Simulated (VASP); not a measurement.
# Ti2Te2Mo (P4mm) in VASP: single point with PBE

Aim: the single point of Ti2Te2Mo with PBE.

Everything below comes from runs of VASP 6.6.1. Logs are shortened: lines on timing, memory, paths and dates and some standing lists are left out, and cuts for length are marked.

### 1 The cell of the first run

It takes space group P4mm (No. 99, tetragonal). Conventional cell: a = 4.632 Å, b = 4.632 Å, c = 5.639 Å, α = 90.00°, β = 90.00°, γ = 90.00°. Ti (site symmetry 2mm) has 2 Mo at 2.68 Å and 2 Te at 2.76 to 2.88 Å and 4 Ti at 3.28 Å within 3.5 Å. Within 3.6 Å of Te (site symmetry 2mm) lie 2 Ti at 2.76 to 2.88 Å and 2 Mo at 2.78 Å and 4 Te at 3.28 Å. Within 3.5 Å of Mo (site symmetry 4mm) lie 4 Ti at 2.68 Å and 4 Te at 2.78 Å.

The cell was generated, and may not be a known phase.

### 2 Single point, PBE

INCAR reads:

```
SYSTEM = Ti2Te2Mo
PREC = Accurate
ENCUT = 500
EDIFF = 1E-6
ISMEAR = 0
SIGMA = 0.2
LREAL = .False.
LASPH = .True.
NELM = 120
ALGO = Normal
ISIF = 2
LWAVE = .False.
LCHARG = .False.
GGA = PE
NBANDS = 33
GGA_COMPAT = .False.
```

KPOINTS reads:

```
Automatic mesh
0
Gamma
  4 4 3
  0 0 0
```

POSCAR reads:

```
Ti2Te2Mo
1.0
    4.6317438516      0.0000000000      0.0000000000
    0.0000000000      4.6317438516      0.0000000000
    0.0000000000      0.0000000000      5.6393550455
Ti Te Mo
2 2 1
Direct
    0.5000000000      0.0000000000      0.8728754244
    0.0000000000      0.5000000000      0.8728754244
    0.5000000000      0.0000000000      0.3842319645
    0.0000000000      0.5000000000      0.3842319645
    0.5000000000      0.5000000000      1.1122127721
```

Potentials or basis: VASP PAW PBE potentials, release 64 (Ti_sv, Te, Mo_sv).

Run with:

```console
$ cat potpaw_PBE.64/Ti_sv/POTCAR potpaw_PBE.64/Te/POTCAR potpaw_PBE.64/Mo_sv/POTCAR > POTCAR
$ mpirun -np 1 vasp_std > vasp.out
```

OUTCAR:

```text
SYSTEM = Ti2Te2Mo
   PREC = Accurate
   ENCUT = 500
   EDIFF = 1E-6
   ISMEAR = 0
   LREAL = .False.
   LASPH = .True.
   NELM = 120
   ISIF = 2
   GGA = PE

 ion  position               nearest neighbor table
   1  0.500  0.000  0.873-   5 2.68   5 2.68   3 2.76   3 2.88
   2  0.000  0.500  0.873-   5 2.68   5 2.68   4 2.76   4 2.88
   3  0.500  0.000  0.384-   1 2.76   5 2.78   5 2.78   1 2.88   4 3.28   4 3.28   4 3.28   4 3.28

   4  0.000  0.500  0.384-   2 2.76   5 2.78   5 2.78   2 2.88   3 3.28   3 3.28   3 3.28   3 3.28

   5  0.500  0.500  0.112-   1 2.68   2 2.68   1 2.68   2 2.68   3 2.78   3 2.78   4 2.78   4 2.78

  LATTYP: Found a simple tetragonal cell.
 ALAT       =     4.6317438516
 C/A-ratio  =     1.2175446713

  Lattice vectors:

 A1 = (   4.6317438516,   0.0000000000,   0.0000000000)
 A2 = (   0.0000000000,   4.6317438516,   0.0000000000)
 A3 = (   0.0000000000,   0.0000000000,   5.6393550455)

Analysis of symmetry for initial positions (statically):
=====================================================================
 Subroutine PRICEL returns:
 Original cell was already a primitive cell.

 Routine SETGRP: Setting up the symmetry group for a
 simple tetragonal supercell.

 Subroutine GETGRP returns: Found  8 space group operations
 (whereof  8 operations were pure point group operations)
 out of a pool of 16 trial point group operations.

The static configuration has the point symmetry C_4v.

Analysis of symmetry for dynamics (positions and initial velocities):
=====================================================================
 Subroutine PRICEL returns:
 Original cell was already a primitive cell.

 Routine SETGRP: Setting up the symmetry group for a
 simple tetragonal supercell.

 Subroutine GETGRP returns: Found  8 space group operations
 (whereof  8 operations were pure point group operations)
 out of a pool of 16 trial point group operations.

The dynamic configuration has the point symmetry C_4v.

 Subroutine INISYM returns: Found  8 space group operations
 (whereof  8 operations are pure point group operations),
 and found     1 'primitive' translations

----------------------------------------------------------------------------------------

                                     Primitive cell

  volume of cell :     120.9814

  direct lattice vectors                    reciprocal lattice vectors
     4.631743852  0.000000000  0.000000000     0.215901404  0.000000000  0.000000000
     0.000000000  4.631743852  0.000000000     0.000000000  0.215901404  0.000000000
     0.000000000  0.000000000  5.639355046     0.000000000  0.000000000  0.177325242

  length of vectors
     4.631743852  4.631743852  5.639355046     0.215901404  0.215901404  0.177325242

  position of ions in fractional coordinates (direct lattice)
     0.500000000  0.000000000  0.872875424
     0.000000000  0.500000000  0.872875424
     0.500000000  0.000000000  0.384231965
     0.000000000  0.500000000  0.384231965
     0.500000000  0.500000000  0.112212772

  ion indices of the primitive-cell ions
   primitive index   ion index
                 1           1
                 2           2
                 3           3
                 4           4
                 5           5

----------------------------------------------------------------------------------------

 KPOINTS: Automatic mesh

Automatic generation of k-mesh.
 Grid dimensions read from file:
 generate k-points for:    4    4    3

 Generating k-lattice:

  Cartesian coordinates                     Fractional coordinates (reciprocal lattice)
     0.053975351  0.000000000  0.000000000     0.250000000  0.000000000  0.000000000
     0.000000000  0.053975351  0.000000000     0.000000000  0.250000000  0.000000000
     0.000000000  0.000000000  0.059108414     0.000000000  0.000000000  0.333333333

  Length of vectors
     0.053975351  0.053975351  0.059108414

  Shift w.r.t. Gamma in fractional coordinates (k-lattice)
     0.000000000  0.000000000  0.000000000

 Subroutine IBZKPT returns following result:
 ===========================================

 Found     12 irreducible k-points:

 Following reciprocal coordinates:
            Coordinates               Weight
  0.000000  0.000000  0.000000      1.000000
  0.250000  0.000000  0.000000      4.000000
  0.500000  0.000000  0.000000      2.000000
  0.250000  0.250000  0.000000      4.000000
  0.500000  0.250000  0.000000      4.000000
  0.500000  0.500000  0.000000      1.000000
  0.000000  0.000000  0.333333      2.000000
  0.250000  0.000000  0.333333      8.000000
  0.500000  0.000000  0.333333      4.000000
  0.250000  0.250000  0.333333      8.000000
  0.500000  0.250000  0.333333      8.000000
  0.500000  0.500000  0.333333      2.000000
   k-points           NKPTS =     12   k-points in BZ     NKDIM =     12   number of bands    NBANDS=     33
   number of dos      NEDOS =    301   number of ions     NIONS =      5
   total plane-waves  NPLWV =  54432
   dimension x,y,z NGX =    36 NGY =   36 NGZ =   42
   dimension x,y,z NGXF=    72 NGYF=   72 NGZF=   84
   ions per type =               2   2   1
   NGX,Y,Z   is equivalent  to a cutoff of  12.92, 12.92, 12.38 a.u.
   NGXF,Y,Z  is equivalent  to a cutoff of  25.84, 25.84, 24.76 a.u.
 SYSTEM =  Ti2Te2Mo
   PREC   = accura    normal or accurate (medium, high low for compatibility)
   ISTART =      0    job   : 0-new  1-cont  2-samecut
   ICHARG =      2    charge: 1-file 2-atom 10-const
   ISPIN  =      1    spin polarized calculation?
   LNONCOLLINEAR =      F non collinear calculations
   LSORBIT =      F    spin-orbit coupling
   LASPH  =      T    aspherical Exc in radial PAW
   ENCUT  =  500.0 eV  36.75 Ry    6.06 a.u.   8.44  8.44 10.28*2*pi/ulx,y,z
   NELM   =    120;   NELMIN=  2; NELMDL= -5     # of ELM steps
   EDIFF  = 0.1E-05   stopping-criterion for ELM
   LREAL  =      F    real-space projection
   EDIFFG = 0.1E-04   stopping-criterion for IOM
   NSW    =      0    number of steps for IOM
   IBRION =     -1    ionic relax: 0-MD 1-quasi-New 2-CG
   NFREE  =      0    steps in history (QN), initial steepest desc. (CG)
   ISIF   =      2    stress and relaxation
   ISYM   =      2    0-nonsym 1-usesym 2-fastsym
   POTIM  = 0.5000    time-step for ionic-motion
   TEBEG  =    0.0;   TEEND  =   0.0 temperature during run
   PSTRESS=    0.0 pullay stress
   NELECT =      50.0000    total number of electrons
   NUPDOWN=      -1.0000    fix difference up-down
   EMIN   =  10.00;   EMAX   =-10.00  energy-range for DOS
   EFERMI =   0.00;   METHOD = LEGACY
   ISMEAR =     0;   SIGMA  =   0.20  broadening in eV -4-tet -1-fermi 0-gaus
   EFERMI_NEDOS =   21; number of points for ismear=-14 and -15
   IALGO  =     38    algorithm
   IMIX   =      4    mixing-type and parameters
     AMIX     =   0.40;   BMIX     =  1.00
     AMIX_MAG =   1.60;   BMIX_MAG =  1.00
  volume/ion in A,a.u.               =      24.20       163.28
  Fermi-wavevector in a.u.,A,eV,Ry     =   1.219435  2.304398 20.232160  1.487022
  Thomas-Fermi vector in A             =   2.354687
   LORBIT       =      0    0 simple, 1 ext, 2 COOP (PROOUT), +10 PAW based schemes
   GGA     = PE    functional components
   LHFCALC =     F    Hartree Fock is set to
   AEXX    =    0.0000 exact exchange contribution
   IVDW    =     0    specifies the selected vdW correction
   LEPSILON=     F    determine dielectric tensor
   LRPA    =     F    only Hartree local field effects (RPA)
 non-spin polarized calculation
 Gauss-broadening in eV      SIGMA  =   0.20
  energy-cutoff  :      500.00
  volume of cell :      120.98
 maximum number of plane-waves:      3086
 NGX is ok and might be reduce to    36

 number of electron      50.0000003 magnetization

 Free energy of the ion-electron system (eV)
  ---------------------------------------------------
  ext. energy  EPLUGINS =         0.00000000
  ---------------------------------------------------
  free energy    TOTEN  =       -31.19769506 eV

  energy without entropy =      -31.05846421  energy(sigma->0) =      -31.12807964

 E-fermi :   7.4329     XC(G=0): -10.2870

 val. band max:        7.4302016924   @ k =   0.2500   0.0000   0.0000
 cond. band min:       7.4419967803   @ k =   0.2500   0.0000   0.3333
 fundamental gap:      0.0117950880
 Fermi energy:         7.4329137395

 k-point     1 :       0.0000    0.0000    0.0000
  band No.  band energies     occupation
      1     -52.8340      2.00000
      2     -49.6678      2.00000
      3     -49.6522      2.00000
      4     -27.1249      2.00000
      5     -27.1249      2.00000
      6     -26.8887      2.00000
[... 25 lines left out ...]
     32       9.1818      0.00000
     33       9.1818      0.00000

 k-point     2 :       0.2500    0.0000    0.0000
  band No.  band energies     occupation
      1     -52.8335      2.00000
      2     -49.6659      2.00000
      3     -49.6548      2.00000
      4     -27.1233      2.00000
      5     -27.1145      2.00000
      6     -26.9017      2.00000
[... 25 lines left out ...]
     32       9.2710      0.00000
     33       9.4191      0.00000

 k-point     3 :       0.5000    0.0000    0.0000
  band No.  band energies     occupation
      1     -52.8331      2.00000
      2     -49.6614      2.00000
      3     -49.6600      2.00000
      4     -27.1216      2.00000
      5     -27.1013      2.00000
      6     -26.9179      2.00000
[... 25 lines left out ...]
     32       8.6498      0.00000
     33       9.7654      0.00000

 k-point     4 :       0.2500    0.2500    0.0000
  band No.  band energies     occupation
      1     -52.8331      2.00000
      2     -49.6646      2.00000
      3     -49.6568      2.00000
      4     -27.1154      2.00000
      5     -27.1110      2.00000
      6     -26.9148      2.00000
[... 241 lines left out ...]
     32       9.6095      0.00000
     33       9.7403      0.00000

 k-point    11 :       0.5000    0.2500    0.3333
  band No.  band energies     occupation
      1     -52.8326      2.00000
      2     -49.6614      2.00000
      3     -49.6607      2.00000
      4     -27.1122      2.00000
      5     -27.1006      2.00000
      6     -26.9316      2.00000
[... 25 lines left out ...]
     32       9.5080      0.00000
     33       9.9321      0.00000

 k-point    12 :       0.5000    0.5000    0.3333
  band No.  band energies     occupation
      1     -52.8321      2.00000
      2     -49.6614      2.00000
      3     -49.6614      2.00000
      4     -27.0994      2.00000
      5     -27.0994      2.00000
      6     -26.9493      2.00000
[... 25 lines left out ...]
     32       9.6430      0.00000
     33       9.9533      0.00000

------------------------ aborting loop because EDIFF is reached ----------------------------------------

  FORCE on cell =-STRESS in cart. coord.  units (eV):
  Direction    XX          YY          ZZ          XY          YZ          ZX
  --------------------------------------------------------------------------------------
  -------------------------------------------------------------------------------------
  Total        0.3788791      0.3788791      0.0127938      0.0000000     -0.0000000      0.0000000
  in kB        5.0175615      5.0175615      0.1694305      0.0000000     -0.0000000      0.0000000
  external PRESSURE =       3.4015178 kB  Pullay stress =       0.0000000 kB

 VOLUME and BASIS-vectors are now :
 -----------------------------------------------------------------------------
  energy-cutoff  :      500.00
  volume of cell :      120.98
      direct lattice vectors                 reciprocal lattice vectors
     4.631743852  0.000000000  0.000000000     0.215901404  0.000000000  0.000000000
     0.000000000  4.631743852  0.000000000     0.000000000  0.215901404  0.000000000
     0.000000000  0.000000000  5.639355046     0.000000000  0.000000000  0.177325242

 POSITION                                       TOTAL-FORCE (eV/Angst)
 -----------------------------------------------------------------------------------
      2.31587      0.00000      4.92245         0.000000      0.000000      0.005498
      0.00000      2.31587      4.92245         0.000000      0.000000      0.005498
      2.31587      0.00000      2.16682         0.000000      0.000000     -0.041354
      0.00000      2.31587      2.16682         0.000000      0.000000     -0.041354
      2.31587      2.31587      0.63281        -0.000000     -0.000000      0.071712
 -----------------------------------------------------------------------------------
    total drift:                                0.000000      0.000000     -0.001530

  FREE ENERGIE OF THE ION-ELECTRON SYSTEM (eV)
  ---------------------------------------------------
  free  energy   TOTEN  =       -31.1976950600 eV

  energy  without entropy=      -31.0584642122  energy(sigma->0) =      -31.12807964
```

It took 58 s on 1 thread of Intel Xeon 8481C, shared host; peak memory 0.24 GiB.

Results:

| Item | Value |
| --- | --- |
| Free energy | -31.1977 eV |
| Pressure | 0.3 GPa |
| Largest force | 0.072 eV/Å |
| Band gap on the k mesh | zero (bands 25 and 26 overlap by 0.67 eV) |

Forces on the atoms (eV/Å):
```
Ti   0.000  0.000  0.005
Ti   0.000  0.000  0.005
Te   0.000  0.000 -0.041
Te   0.000  0.000 -0.041
Mo   0.000  0.000  0.072
```

Levels at points of the mesh, in eV from the Fermi level:
```
           k point  band 22  band 23  band 24  band 25  band 26  band 27  band 28  band 29
(0.00, 0.00, 0.00)    -0.76    -0.76    -0.12     0.05     0.05     0.89     1.24     1.24
(0.50, 0.00, 0.00)    -1.48    -0.54    -0.47    -0.47     0.18     0.62     0.68     0.71
(0.50, 0.50, 0.00)    -1.70    -1.59     0.49     0.49     0.96     1.08     1.25     1.25
```

Caveat: the k points lie up to 0.37 Å⁻¹ apart, too coarse for converged energies and pressures of a metal; spin-orbit coupling is left out, which moves the levels of the heavy elements.
